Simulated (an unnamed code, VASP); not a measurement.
## C in VASP and in the unnamed code

File INCAR:

```
  PREC = Accurate
  ENCUT = 600
  EDIFF = 1E-6
  ISMEAR = 0
  SIGMA = 0.1
  LREAL = False
  LASPH = True
  NELM = 100
  ALGO = Normal
  ISIF = 3
  LWAVE = False
  LCHARG = False
  GGA = PE
  IBRION = 2
  NSW = 90
  EDIFFG = -0.04
```

The input KPOINTS:

```
Automatic mesh
0
Gamma
  4 8 4
```

POSCAR

```
C
1.0
    3.8478814600      0.0000000000      0.0000000000
    0.0000000000      2.1313070800      0.0000000000
    0.0000000000      0.0000000000      4.2870968500
C
8
Direct
    0.3808429800      0.2315920000      0.1153740000
    0.8808429800      0.7684080000      0.3846260000
    0.6191570200      0.2315920000      0.3846260000
    0.1191570200      0.2315920000      0.6153740000
    0.1191570200      0.7684080000      0.1153740000
    0.8808429800      0.2315920000      0.8846260000
    0.3808429800      0.7684080000      0.6153740000
    0.6191570200      0.7684080000      0.8846260000
```

Input for the unnamed code:

```yaml
crystal:
  lattice:
    - [3.84788146, 0.0, 0.0]
    - [0.0, 2.13130708, 0.0]
    - [0.0, 0.0, 4.28709685]
  atoms:
    - { symbol: C, position: [0.38084298, 0.231592, 0.115374] }
    - { symbol: C, position: [0.88084298, 0.768408, 0.384626] }
    - { symbol: C, position: [0.61915702, 0.231592, 0.384626] }
    - { symbol: C, position: [0.11915702, 0.231592, 0.615374] }
    - { symbol: C, position: [0.11915702, 0.768408, 0.115374] }
    - { symbol: C, position: [0.88084298, 0.231592, 0.884626] }
    - { symbol: C, position: [0.38084298, 0.768408, 0.615374] }
    - { symbol: C, position: [0.61915702, 0.768408, 0.884626] }
basis:
  ecutwfc: 420
kpoints:
  mp_grid: { grid: [4, 8, 4] }
hamiltonian:
  xc: pbe
scf:
  occupations: { method: gaussian, width: 0.1 }
  lower_state_search: "off"
output:
  forces: true
  stress: true
  eigenvalues: true
relax:
  adjacent_minimum: "off"
  f_tol: 0.04
  max_steps: 70
  cell: { stress_tol: 0.4 }
```

Alike in both runs: task relaxation of cell and atoms; functional PBE; k mesh 4 × 8 × 4; occupations gaussian, width 0.1 eV; no spin polarisation.

```csv
,VASP,unnamed code
version,VASP 6.6.1,unnamed code
potentials or method,"VASP PAW PBE potentials, release 64 (C), cutoff 600 eV","scalar-relativistic, plane waves, PAW"
valence electrons in the cell,32,32
```

VASP gave:

* relaxed volume (Å³/atom): 7.96
* relaxed cell length with the largest relative difference (Å): 6.061

Which values does the unnamed code return?

Relaxed volume (Å³/atom): 10.59; relaxed cell length with the largest relative difference (Å): 8.041.

One of these differences is far larger than is usual between the two programs; its cause wasn't traced.

The k mesh is coarse, so the values compare programs but aren't converged. Noted on VASP's run: the volume moved by over 15 %.

How long it took:

- unnamed code: 121 s of wall time on 1 thread of an Arm Neoverse V1, started by `dft run input.yaml --threads 1 --pin off --max-ram 2560MiB --backend cpu --events-out ev --progress --plain --runs-dir out`.

Each run was timed once on a host shared with other jobs, which can slow it. The unnamed code's time covers its whole relaxation, of 31 steps. The unnamed code was a development build. These times show the scale of the cost.
